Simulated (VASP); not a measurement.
AcSe:

```
CELL_PARAMETERS angstrom
0.00000 3.15713 3.15713
3.15713 0.00000 3.15713
3.15713 3.15713 0.00000
ATOMIC_POSITIONS crystal
Ac 0.50000 0.50000 0.50000
Se 0.00000 0.00000 0.00000
```

Base run:

- Program: VASP 6.6.1
- Functional: PBE
- Potentials or basis: VASP PAW PBE potentials, release 64 (Ac, Se)
- Cutoff: 500 eV
- k mesh: 10 × 10 × 10
- Occupations: gaussian, width 0.05 eV
- Spin: no spin polarisation

Its results: band gap on the k mesh zero (an odd number of electrons rules out a gap without spin polarisation); pressure 0.0 GPa.

Q: The run is repeated on the same cell with these changes: functional from PBE to PBEsol. What comes out?

A: Band gap on the k mesh zero (an odd number of electrons rules out a gap without spin polarisation); pressure -2.6 GPa.

PBEsol binds more tightly than PBE, so the same cell stands under less pressure.

Caveats: spin-orbit coupling is left out, which moves the levels of the heavy elements; an odd number of electrons without spin polarisation forces a metal; a magnetic or distorted state may lie lower; the PAW data sets were made with another functional, which shifts forces and pressure a little (at least some runs).

Wall times with 2 atoms in the input: PBEsol single point, 51 s; PBE single point, 51 s. They ran on one MPI rank of Intel Xeon 8259CL. Launch command: `mpirun -np 1 vasp_std > vasp.out`. Each time covers all that its run computed. The hosts were shared with other jobs, which can slow a run.
